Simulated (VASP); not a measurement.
Pd:

```xyz
1
Lattice="0.0000 1.9465 1.9465 1.9465 0.0000 1.9465 1.9465 1.9465 0.0000" Properties=species:S:1:pos:R:3 pbc="T T T"
Pd    0.0000    0.0000    0.0000
```

| Quantity | Value |
| --- | --- |
| Program | VASP 6.6.1 |
| Task | relaxation of cell and atoms |
| Functional | LDA |
| Potentials or basis | VASP PAW LDA potentials, release 64 (Pd) |
| Cutoff | 500 eV |
| k mesh | 10 × 10 × 10 |
| Occupations | fermi-dirac, width 0.05 eV |
| Spin | no spin polarisation |

At the start: pressure -8.3 GPa; volume 14.75 Å³/atom.

Task: How do energy, volume and symmetry change on relaxing?

Result: Over 3 steps the energy falls by 15.8 meV/atom and the volume is 14.17 Å³/atom (-3.9 %); space group Fm-3m (No. 225, to 0.1 Å) before and after.

The path:
| step | energy change (eV) | largest force (eV/Å) | pressure (GPa) | volume (Å³) |
| --- | --- | --- | --- | --- |
| 1 | 0.0000 | 0.0000 | -8.26 | 14.75 |
| 2 | 0.0396 | 0.0000 | 19.62 | 13.19 |
| 3 | -0.0158 | 0.0000 | -0.20 | 14.17 |

Final structure:
```
Pd
1.0
     0.00000    1.92082    1.92082
     1.92082    0.00000    1.92082
     1.92082    1.92082    0.00000
Pd
1
Cartesian
  0.0000 0.0000 0.0000
```

Timing: the LDA cell relaxation behind this needed 10 s on one MPI rank of Intel Xeon (Emerald Rapids). Launch command: `mpirun -np 1 vasp_std > vasp.out`. The host was shared, so the time is rough.
